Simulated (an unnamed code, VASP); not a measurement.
**SbH2 in VASP and in the unnamed code**

```
CELL_PARAMETERS angstrom
0.00000 2.63788 2.63788
2.63788 0.00000 2.63788
2.63788 2.63788 0.00000
ATOMIC_POSITIONS crystal
Sb 0.00000 0.00000 0.00000
H 0.25000 0.25000 0.25000
H 0.75000 0.75000 0.75000
```

Alike in both runs: functional PBE; k mesh 14 × 14 × 14; occupations gaussian, width 0.1 eV; no spin polarisation.

The unnamed code relaxed the structure, and its values are those at the end. VASP's run is a single point on that final structure, the one shown.

```csv
,VASP,unnamed code
version,VASP 6.6.1,unnamed code
potentials or method,"VASP PAW PBE potentials, release 64 (Sb, H), cutoff 520 eV","scalar-relativistic, plane waves, PAW"
valence electrons in the cell,7,17
```

The unnamed code gave:

- gap on the k mesh at the Fermi level (eV): none
- pressure (GPa): 0.0

Q: Estimate VASP's values.

A: gap on the k mesh at the Fermi level (eV): none; pressure (GPa): -0.2.

A gap of «none» marks a metal or a gap that the smearing closes. The functional is the same, so the differences come from potentials, cutoffs and numerics. VASP's potentials hold 7 valence electrons a cell and the unnamed code's 17, so a difference there can come from the potentials and not from the codes.

Neither program's run includes spin-orbit coupling.
